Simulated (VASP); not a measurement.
# H8C5S3O3 in VASP: a series of runs

Runs on H8C5S3O3. Level: PBE+D3(BJ). Tasks: single point.

All numbers are computed with VASP 6.6.1; they aren't measurements. Logs are shortened: lines on timing, memory, paths and dates and some standing lists are left out, and cuts for length are marked.

## 1. The cell of the first run

The cell holds a disordered packing, 38 atoms: a = 9.086 Å, b = 9.086 Å, c = 9.086 Å, α = 90.00°, β = 90.00°, γ = 90.00°.

## 2. Single point, PBE+D3(BJ)

The input, INCAR:

```
ALGO = Normal ; EDIFF = 1E-6
ENCUT = 1000 ; GGA = PE
GGA_COMPAT = False ; ISIF = 2
ISMEAR = -1 ; IVDW = 12
LASPH = True ; LCHARG = False
LREAL = Auto ; LWAVE = False
NBANDS = 89 ; NELM = 120
PREC = Accurate ; SIGMA = 0.05
```

The input, KPOINTS:

```
k-points
0
Gamma
  1 1 1
```

The input, POSCAR:

```
H8C5S3O3
1.0
    9.0856030000      0.0000000000      0.0000000000
    0.0000000000      9.0856030000      0.0000000000
    0.0000000000      0.0000000000      9.0856030000
C H O S
10 16 6 6
Direct
    0.6159525130      0.8114926439      0.0161134049
    0.2352072834      0.3265055715      0.7038938417
    0.1535065972      0.8137819801      0.2611824444
    0.9372960716      0.1331887383      0.3636192336
    0.8857639939      0.4779429610      0.9511641660
    0.0319186299     -0.0015959315      0.8234676334
    0.2935193184      0.7091439060      0.7651225791
    0.8905407819      0.6517894299      0.5318194070
    0.5855527696      0.1935479681      0.8981572274
    0.5043253596      0.4708218046      0.3370717387
    0.6747268178      0.9013270776     -0.0260742187
    0.6157103717      0.7992755131      0.1325173464
    0.6649200939      0.7199742274     -0.0433873239
    0.5020030041      0.8175021515     -0.0172800859
    0.3190762352      0.3701020174      0.7798932003
    0.1301399588      0.3690894264      0.7325985958
    0.2273266838      0.2057761053      0.7071297304
    0.2669057849      0.3603173064      0.5899443328
    0.1565333638      0.8018290035      0.3796115679
    0.0466011997      0.7852423224      0.2210750349
    0.2462357204      0.7597294313      0.2049286107
    0.1600444131      0.9354359859      0.2499889110
    0.8321406956      0.1140155475      0.2920004319
    1.0279119614      0.1488288669      0.2874657852
    0.9662319606      0.0353856535      0.4204454014
    0.9187502470      0.2351522513      0.4310115685
    0.8601190257      0.4397616757      0.8283434792
    0.0607664676     -0.0089152035      0.6991170537
    0.3742624458      0.7165512295      0.6664499869
    0.9839633099      0.5714645467      0.5212752527
    0.6308882305      0.1675287815      0.7826227934
    0.4203243307      0.5263712271      0.2658711810
    0.9100001398      0.5107421048      1.1197715771
    0.0024874519      0.0293761460      0.9858123891
    0.1850730216      0.7024960259      0.8981462210
    0.7605108874      0.7561413370      0.5618999642
    0.5568920412      0.2517719517      1.0588950453
    0.6172182518      0.3802609469      0.4310886135
```

Potentials or basis: VASP PAW PBE potentials, release 64 (C_h, H_h, O_h, S).

Started as:

```bash
$ cat potpaw_PBE.64/C_h/POTCAR potpaw_PBE.64/H_h/POTCAR potpaw_PBE.64/O_h/POTCAR potpaw_PBE.64/S/POTCAR > POTCAR
$ mpirun -np 1 vasp_gam > vasp.out
```

OUTCAR:

```text
EDIFF = 1E-6
   ENCUT = 1000
   GGA = PE
   ISIF = 2
   ISMEAR = -1
   IVDW = 12
   LASPH = True
   LREAL = Auto
   NELM = 120
   PREC = Accurate
 IVDW          = 12

 ion  position               nearest neighbor table
   1  0.616  0.811  0.016-  11 1.05  12 1.06  14 1.08  13 1.09
   2  0.235  0.327  0.704-  16 1.06  17 1.10  15 1.10  18 1.12
   3  0.154  0.814  0.261-  20 1.07  19 1.08  21 1.10  22 1.11
   4  0.937  0.133  0.364-  25 1.06  24 1.08  26 1.12  23 1.17
   5  0.886  0.478  0.951-  27 1.19  33 1.58
   6  0.032  0.998  0.823-  28 1.16  34 1.53
   7  0.294  0.709  0.765-  29 1.16  35 1.56
   8  0.891  0.652  0.532-  30 1.12  36 1.54
   9  0.586  0.194  0.898-  31 1.15  37 1.57
  10  0.504  0.471  0.337-  32 1.12  38 1.57
  11  0.675  0.901  0.974-   1 1.05
  12  0.616  0.799  0.133-   1 1.06
  13  0.665  0.720  0.957-   1 1.09
  14  0.502  0.818  0.983-   1 1.08
  15  0.319  0.370  0.780-   2 1.10
  16  0.130  0.369  0.733-   2 1.06
[... 20 lines left out ...]
  37  0.557  0.252  0.059-   9 1.57
  38  0.617  0.380  0.431-  10 1.57

  LATTYP: Found a simple cubic cell.
 ALAT       =     9.0856030000

  Lattice vectors:

 A1 = (   9.0856030000,   0.0000000000,   0.0000000000)
 A2 = (   0.0000000000,   9.0856030000,   0.0000000000)
 A3 = (   0.0000000000,   0.0000000000,   9.0856030000)

Analysis of symmetry for initial positions (statically):
=====================================================================
 Subroutine PRICEL returns:
 Original cell was already a primitive cell.

 Routine SETGRP: Setting up the symmetry group for a
 simple cubic supercell.

 Subroutine GETGRP returns: Found  1 space group operations
 (whereof  1 operations were pure point group operations)
 out of a pool of 48 trial point group operations.

The static configuration has the point symmetry C_1 .

Analysis of symmetry for dynamics (positions and initial velocities):
=====================================================================
 Subroutine PRICEL returns:
 Original cell was already a primitive cell.

 Routine SETGRP: Setting up the symmetry group for a
 simple cubic supercell.

 Subroutine GETGRP returns: Found  1 space group operations
 (whereof  1 operations were pure point group operations)
 out of a pool of 48 trial point group operations.

The dynamic configuration has the point symmetry C_1 .

 Subroutine INISYM returns: Found  1 space group operations
 (whereof  1 operations are pure point group operations),
 and found     1 'primitive' translations

----------------------------------------------------------------------------------------

                                     Primitive cell

  volume of cell :     750.0000

  direct lattice vectors                    reciprocal lattice vectors
     9.085603000  0.000000000  0.000000000     0.110064241  0.000000000  0.000000000
     0.000000000  9.085603000  0.000000000     0.000000000  0.110064241  0.000000000
     0.000000000  0.000000000  9.085603000     0.000000000  0.000000000  0.110064241

  length of vectors
     9.085603000  9.085603000  9.085603000     0.110064241  0.110064241  0.110064241

  position of ions in fractional coordinates (direct lattice)
     0.615952513  0.811492644  0.016113405
     0.235207283  0.326505572  0.703893842
     0.153506597  0.813781980  0.261182444
     0.937296072  0.133188738  0.363619234
     0.885763994  0.477942961  0.951164166
     0.031918630  0.998404069  0.823467633
[... 30 lines left out ...]
     0.556892041  0.251771952  0.058895045
     0.617218252  0.380260947  0.431088614

  ion indices of the primitive-cell ions
   primitive index   ion index
                 1           1
                 2           2
                 3           3
                 4           4
                 5           5
                 6           6
[... 30 lines left out ...]
                37          37
                38          38

----------------------------------------------------------------------------------------

 KPOINTS: k-points

Automatic generation of k-mesh.
 Grid dimensions read from file:
 generate k-points for:    1    1    1

 Generating k-lattice:

  Cartesian coordinates                     Fractional coordinates (reciprocal lattice)
     0.110064241  0.000000000  0.000000000     1.000000000  0.000000000  0.000000000
     0.000000000  0.110064241  0.000000000     0.000000000  1.000000000  0.000000000
     0.000000000  0.000000000  0.110064241     0.000000000  0.000000000  1.000000000

  Length of vectors
     0.110064241  0.110064241  0.110064241

  Shift w.r.t. Gamma in fractional coordinates (k-lattice)
     0.000000000  0.000000000  0.000000000

 Subroutine IBZKPT returns following result:
 ===========================================

 Found      1 irreducible k-points:

 Following reciprocal coordinates:
            Coordinates               Weight
  0.000000  0.000000  0.000000      1.000000
   k-points           NKPTS =      1   k-points in BZ     NKDIM =      1   number of bands    NBANDS=     89
   number of dos      NEDOS =    301   number of ions     NIONS =     38
   total plane-waves  NPLWV = 884736
   dimension x,y,z NGX =    96 NGY =   96 NGZ =   96
   dimension x,y,z NGXF=   192 NGYF=  192 NGZF=  192
   ions per type =              10  16   6   6
   NGX,Y,Z   is equivalent  to a cutoff of  17.57, 17.57, 17.57 a.u.
   NGXF,Y,Z  is equivalent  to a cutoff of  35.13, 35.13, 35.13 a.u.
 SYSTEM =  unknown system
   PREC   = accura    normal or accurate (medium, high low for compatibility)
   ISTART =      0    job   : 0-new  1-cont  2-samecut
   ICHARG =      2    charge: 1-file 2-atom 10-const
   ISPIN  =      1    spin polarized calculation?
   LNONCOLLINEAR =      F non collinear calculations
   LSORBIT =      F    spin-orbit coupling
   LASPH  =      T    aspherical Exc in radial PAW
   ENCUT  = 1000.0 eV  73.50 Ry    8.57 a.u.  23.43 23.43 23.43*2*pi/ulx,y,z
   NELM   =    120;   NELMIN=  2; NELMDL= -5     # of ELM steps
   EDIFF  = 0.1E-05   stopping-criterion for ELM
   LREAL  =      T    real-space projection
   EDIFFG = 0.1E-04   stopping-criterion for IOM
   NSW    =      0    number of steps for IOM
[... 5 lines left out ...]
   TEBEG  =    0.0;   TEEND  =   0.0 temperature during run
   PSTRESS=    0.0 pullay stress
   NELECT =     128.0000    total number of electrons
   NUPDOWN=      -1.0000    fix difference up-down
   EMIN   =  10.00;   EMAX   =-10.00  energy-range for DOS
   EFERMI =   0.00;   METHOD = LEGACY
   ISMEAR =    -1;   SIGMA  =   0.05  broadening in eV -4-tet -1-fermi 0-gaus
   EFERMI_NEDOS =   21; number of points for ismear=-14 and -15
   IALGO  =     38    algorithm
   IMIX   =      4    mixing-type and parameters
     AMIX     =   0.40;   BMIX     =  1.00
     AMIX_MAG =   1.60;   BMIX_MAG =  1.00
  volume/ion in A,a.u.               =      19.74       133.19
  Fermi-wavevector in a.u.,A,eV,Ry     =   0.908081  1.716024 11.219505  0.824610
  Thomas-Fermi vector in A             =   2.031964
   LORBIT       =      0    0 simple, 1 ext, 2 COOP (PROOUT), +10 PAW based schemes
   GGA     = PE    functional components
   LHFCALC =     F    Hartree Fock is set to
   AEXX    =    0.0000 exact exchange contribution
   IVDW    =    12    specifies the selected vdW correction
   LEPSILON=     F    determine dielectric tensor
   LRPA    =     F    only Hartree local field effects (RPA)
 non-spin polarized calculation
  energy-cutoff  :     1000.00
  volume of cell :      750.00
 maximum number of plane-waves:     26906
 NGX is ok and might be reduce to    96
   NGX = 47   NGY = 47   NGZ = 47

 number of electron     127.9999997 magnetization

 Free energy of the ion-electron system (eV)
  ---------------------------------------------------
  ext. energy  EPLUGINS =         0.00000000
  ---------------------------------------------------
  free energy    TOTEN  =      -214.98393169 eV

  energy without entropy =     -214.98393169  energy(sigma->0) =     -214.98393169

 E-fermi :  -2.1450     XC(G=0):  -6.0349

 val. band max:       -3.4248273869   @ k =   0.0000   0.0000   0.0000
 cond. band min:       1.1529114474   @ k =   0.0000   0.0000   0.0000
 fundamental gap:      4.5777388343
 Fermi energy:        -2.1449514271

 k-point     1 :       0.0000    0.0000    0.0000
  band No.  band energies     occupation
      1     -25.6988      2.00000
      2     -25.4768      2.00000
      3     -25.1134      2.00000
      4     -24.9563      2.00000
      5     -24.8306      2.00000
      6     -24.5888      2.00000
[... 68 lines left out ...]
     75       2.0204      0.00000
     76       2.1355      0.00000
 [bands above 76 left out]

------------------------ aborting loop because EDIFF is reached ----------------------------------------

 Edisp (eV)   -1.97009

 E8    (eV) :    -0.5436

  FORCE on cell =-STRESS in cart. coord.  units (eV):
  Direction    XX          YY          ZZ          XY          YZ          ZX
  --------------------------------------------------------------------------------------
  -------------------------------------------------------------------------------------
  Total       8.35721     6.69743     5.38866    -6.18610    -3.08822    -0.89143
  in kB      17.85298    14.30730    11.51145   -13.21497    -6.59717    -1.90431
  external pressure =       14.56 kB  Pullay stress =        0.00 kB

 VOLUME and BASIS-vectors are now :
 -----------------------------------------------------------------------------
  energy-cutoff  :     1000.00
  volume of cell :      750.00
      direct lattice vectors                 reciprocal lattice vectors
     9.085603000  0.000000000  0.000000000     0.110064241  0.000000000  0.000000000
     0.000000000  9.085603000  0.000000000     0.000000000  0.110064241  0.000000000
     0.000000000  0.000000000  9.085603000     0.000000000  0.000000000  0.110064241

 POSITION                                       TOTAL-FORCE (eV/Angst)
 -----------------------------------------------------------------------------------
      5.59630      7.37290      0.14640        -0.692864     -1.159871     -0.904177
      2.13700      2.96650      6.39530         1.207687     -0.314807     -0.800455
      1.39470      7.39370      2.37300         0.700708      1.491953      0.285763
      8.51590      1.21010      3.30370        -1.931343      1.102538     -1.582277
      8.04770      4.34240      8.64190        -0.602089     -0.996899     -0.835759
      0.29000      9.07110      7.48170         0.296972      0.588864     -0.926080
[... 30 lines left out ...]
      5.05970      2.28750      0.53510        -0.390634     -0.508103     -0.431099
      5.60780      3.45490      3.91670        -0.024650      0.161049      0.058850
 -----------------------------------------------------------------------------------
    total drift:                                0.003266      0.021682      0.018325

  FREE ENERGIE OF THE ION-ELECTRON SYSTEM (eV)
  ---------------------------------------------------
  free  energy   TOTEN  =      -216.9540181084 eV

  energy  without entropy=     -216.9540181084  energy(sigma->0) =     -216.95401811
```

It took 5.7 min on 1 thread of Intel Xeon Platinum 8259CL at 2.50GHz (Skylake/Cascade Lake), shared host; peak memory 1.4 GiB.

What came out:

```
Free energy                : -216.9540 eV
Pressure                   : 1.5 GPa
Largest force              : 5.466 eV/Å
Band gap on the k mesh     : 4.58 eV
Dispersion energy per atom : -0.052 eV
```

Forces in eV/Å, atoms in the order of the input:
```
C   -0.693 -1.160 -0.904
C    1.208 -0.315 -0.800
C    0.701  1.492  0.286
C   -1.931  1.103 -1.582
C   -0.602 -0.997 -0.836
C    0.297  0.589 -0.926
C   -0.529 -0.002  0.547
C   -3.052  2.426  0.862
C    0.397  1.276  1.972
C    3.541 -2.813  3.071
H    0.729  1.689 -0.096
H    0.464 -0.073  1.004
H    0.016 -0.633  0.265
H   -0.524  0.167 -0.265
H   -0.139 -0.272 -0.033
H   -0.974  0.565  0.151
H    0.303  0.192  0.063
H   -0.306 -0.150  0.585
H    0.165 -0.602  0.450
H   -0.640 -0.554 -0.406
H   -0.367  0.060  0.214
H    0.276 -0.423 -0.346
H    1.462  0.191  1.104
H    0.264  0.504 -0.316
H   -0.140 -0.760  1.077
H    0.319 -0.945 -0.242
O    0.541  0.891  1.772
O    0.049 -0.527 -0.911
O    0.531  0.005 -0.659
O    4.004 -3.304 -0.831
O    0.002 -0.854 -1.674
O   -3.578  2.701 -3.015
S    0.012 -0.007 -0.877
S   -0.601  0.185  1.691
S    0.166 -0.234 -0.020
S   -0.957  0.937 -0.002
S   -0.391 -0.508 -0.431
S   -0.025  0.161  0.059
```

Caveat: the k points lie up to 0.69 Å⁻¹ apart.

## 3. Single point, PBE+D3(BJ)

The input, INCAR:

```
PREC = Accurate
ENCUT = 1000
EDIFF = 1E-6
ISMEAR = -1
SIGMA = 0.05
LREAL = Auto
LASPH = True
NELM = 120
ALGO = Normal
ISIF = 2
LWAVE = False
LCHARG = True
GGA = PE
IVDW = 12
LELF = True
LVHAR = True
NBANDS = 89
GGA_COMPAT = False
```

The input, KPOINTS:

```
Automatic mesh
0
Gamma
  1 1 1
```

The input, POSCAR:

```
H8C5S3O3
1.0
    9.0856030000      0.0000000000      0.0000000000
    0.0000000000      9.0856030000      0.0000000000
    0.0000000000      0.0000000000      9.0856030000
C H O S
10 16 6 6
Direct
    0.6265066999      0.7907068857     -0.0241969780
    0.2739462273      0.3239543085      0.6999430592
    0.1560881716      0.8196638994      0.2835008394
    0.9185829352      0.1451717317      0.3688396444
    0.8822750707      0.4719896948      0.9553073819
    0.0305456876      0.0354772084      0.8057992207
    0.2946793080      0.7138026735      0.7421021368
    0.8805142182      0.6428805796      0.5231844005
    0.6117015303      0.1753399109      0.8519395243
    0.5073443776      0.4908296510      0.3394977909
    0.7282715448      0.8509763472     -0.0011756299
    0.5844885247      0.7410415296      0.0771144874
    0.6483482329      0.7048321244     -0.1058066479
    0.5440090756      0.8669251060     -0.0678292428
    0.3731886788      0.3920888142      0.7050400167
    0.2296685319      0.3097510943      0.8111644787
    0.3017014064      0.2165293983      0.6529525371
    0.1916167811      0.3777564985      0.6303317904
    0.1520135060      0.8715179634      0.3922007459
    0.0459390800      0.8208597350      0.2343458114
    0.1950313947      0.7061408808      0.2946105494
    0.2321904079      0.8806405795      0.2124116877
    0.8468286257      0.1835017493      0.2798716594
    1.0323898081      0.1394183494      0.3297701204
    0.8834874429      0.0359310086      0.4054805715
    0.9121728485      0.2226503323      0.4608237606
    0.8522376428      0.4562262828      0.8312648092
    0.0617825342      0.0024256302      0.6856141835
    0.3600171720      0.7278589702      0.6322339964
    0.9663295414      0.5518623033      0.4925681350
    0.6456875830      0.1318647965      0.7357658328
    0.4501710431      0.5889850756      0.2790329762
    0.9228394665      0.4927374318      1.1215196115
   -0.0097539050      0.0796664256      0.9675387078
    0.2087130753      0.6947401084      0.8903708768
    0.7652347638      0.7647124641      0.5631303299
    0.5667198709      0.2322530878      1.0081972432
    0.5844990957      0.3583575693      0.4185114818
```

Potentials or basis: VASP PAW PBE potentials, release 64 (C_h, H_h, O_h, S).

Started as:

```bash
$ cat potpaw_PBE.64/C_h/POTCAR potpaw_PBE.64/H_h/POTCAR potpaw_PBE.64/O_h/POTCAR potpaw_PBE.64/S/POTCAR > POTCAR
$ mpirun -np 1 vasp_gam > vasp.out
```

It took 4.2 min on 1 thread of AMD EPYC 9R45 (Zen 5), shared host; peak memory 1.4 GiB.

The run converged. Its results:

```yaml
Free_energy: -218.1850 eV
Pressure: -0.3 GPa
Largest_force: 0.364 eV/Å
Band_gap_on_the_k_mesh: 5.06 eV
Dispersion_energy_per_atom: -0.052 eV
```

Forces on the atoms (eV/Å):
```
C   -0.008  0.003 -0.004
C    0.006 -0.004  0.006
C    0.005 -0.026 -0.012
C   -0.025  0.028 -0.028
C    0.080  0.034  0.292
C   -0.047  0.074  0.255
C   -0.129 -0.042  0.262
C   -0.198  0.200  0.063
C   -0.069  0.092  0.267
C    0.110 -0.194  0.093
H    0.024  0.006  0.008
H    0.001 -0.002  0.010
H   -0.004 -0.016 -0.018
H   -0.014  0.002 -0.004
H    0.007  0.003 -0.001
H   -0.004  0.000  0.010
H    0.004 -0.014 -0.007
H   -0.022  0.012 -0.012
H    0.006  0.002  0.002
H   -0.001  0.002  0.002
H   -0.028  0.043 -0.002
H   -0.017 -0.005  0.019
H   -0.001 -0.011 -0.015
H    0.028 -0.003 -0.009
H   -0.005 -0.012  0.014
H    0.011  0.018  0.037
O   -0.008 -0.003 -0.019
O   -0.007 -0.004  0.008
O   -0.004  0.001 -0.008
O   -0.044  0.058  0.019
O    0.005 -0.003 -0.027
O    0.065 -0.078  0.048
S   -0.074 -0.031 -0.281
S    0.054 -0.067 -0.264
S    0.156  0.033 -0.250
S    0.227 -0.274 -0.078
S    0.063 -0.092 -0.245
S   -0.142  0.267 -0.132
```

Stress tensor (GPa, compression positive):
```
-0.26  0.09  0.04
 0.09 -0.22 -0.07
 0.04 -0.07 -0.52
```

Levels at points of the mesh, in eV from the valence-band top:
```tsv
k point	band 62	band 63	band 64	band 65	band 66	band 67
(0.00, 0.00, 0.00)	-0.06	-0.01	0.00	5.06	5.09	5.15
```

Caveat: the k points lie up to 0.69 Å⁻¹ apart.
